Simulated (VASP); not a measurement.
Wanted: the native input for a VASP 6.6.1 run.

| Quantity | Value |
| --- | --- |
| Task | single point |
| Functional | PBE |
| Dispersion | D3(BJ) |
| Potentials or basis | VASP PAW PBE potentials, release 64 (B, Cl) |
| Cutoff | 520 eV |
| k mesh | 4 × 4 × 1 |
| Occupations | gaussian, width 0.1 eV |
| Spin | no spin polarisation |
| Dipole correction | yes |
| Further INCAR settings | ALGO = Normal; EDIFF = 1e-07; NBANDS = 20 |

The structure of BCl3 lies in POSCAR:

```
BCl3
1.0
    6.0686302234      0.0000000000      0.0000000000
   -3.0343151117      5.2555879396      0.0000000000
    0.0000000000      0.0000000000     26.8187697854
B Cl
1 3
Direct
    0.1620465548      0.8213273314      0.5856202226
    0.1643123260      0.8263311535      0.6504406326
   -0.3411061262      0.3178235642      0.5912688881
    0.1580220822      0.3163541128      0.5913297209
```

The input as run:

INCAR

```
ALGO = Normal ; DIPOL = 0.5 0.5 0.605
EDIFF = 1E-7 ; ENCUT = 520
GGA = PE ; IDIPOL = 3
ISIF = 2 ; ISMEAR = 0
IVDW = 12 ; LASPH = True
LCHARG = False ; LDIPOL = True
LREAL = False ; LWAVE = False
NBANDS = 20 ; NELM = 80
PREC = Accurate ; SIGMA = 0.1
```

KPOINTS

```
k-points
0
Gamma
  4 4 1
```

Potentials or basis: VASP PAW PBE potentials, release 64 (B, Cl).

Command:

```bash
$ cat potpaw_PBE.64/B/POTCAR potpaw_PBE.64/Cl/POTCAR > POTCAR
$ mpirun -np 1 vasp_std > vasp.out
```

It gave:

The largest force is 1.996 eV/Å and the gap between the frontier levels is zero (bands 12 and 13 overlap by 0.19 eV). The dispersion energy per atom is -0.072 eV.

Wall time 5.8 min on 1 thread of AMD EPYC 7R13 Processor (Zen 3), with other jobs on the host, peak memory 0.94 GiB.
